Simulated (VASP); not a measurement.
Runs of VASP 6.6.1 on AlCu3. The structure is that of space group Fm-3m (No. 225), or close to it. The cells are those of the table. 

```csv
task,cell,k mesh,cutoff (eV),smearing,gap on the mesh (eV),pressure (GPa)
relaxation of cell and atoms,"relaxed to 5 GPa from a = 4.045 Å, angles 60.0°, 4 atoms",12 × 12 × 12,600,gaussian 0.1 eV,none,5.0
single point,"a = 3.949 Å, angles 60.0°, 4 atoms",12 × 12 × 12,520,gaussian 0.1 eV,none,20.1
single point,"a = 4.010 Å, angles 60.0°, 4 atoms",12 × 12 × 12,520,gaussian 0.1 eV,none,(b)
single point,"a = 4.088 Å, angles 60.0°, 4 atoms",14 × 14 × 14,520,gaussian 0.15 eV,none,0.3
single point,"a = 4.046 Å, angles 60.0°, 4 atoms",12 × 12 × 12,520,gaussian 0.1 eV,none,5.1
single point,"a = 3.855 Å, angles 60.0°, 4 atoms",14 × 14 × 14,520,gaussian 0.1 eV,none,40.2
single point,"a = 4.071 Å, angles 60.0°, 4 atoms",12 × 12 × 12,520,gaussian 0.1 eV,none,(a)
single point,"a = 4.088 Å, angles 60.0°, 4 atoms",12 × 12 × 12,520,gaussian 0.1 eV,none,0.2
```

Alike in all rows: level r2SCAN; potentials or basis VASP PAW PBE potentials, release 64 (Al, Cu); no spin polarisation.

Problem. Estimate the missing entries.

Solution. (a) 2.2; (b) 10.2.

Caveats: the PAW data sets were made with another functional, which shifts forces and pressure a little; the cell stands under pressure (at least some runs); the cell is relaxed towards a set pressure, so the run minimises the enthalpy, not the energy (at least some runs).

A gap of «none» marks levels without a gap at the run's occupations.

Wall-clock times with 4 atoms in the input: r2SCAN single point (7 runs), 3.3 to 9.4 min each; r2SCAN cell relaxation, 5.9 min. They ran on one MPI rank of various AMD EPYC and Intel Xeon processors. Launch command: `mpirun -np 1 vasp_std > vasp.out`. Each time covers all that its run computed. The hosts were shared with other jobs.
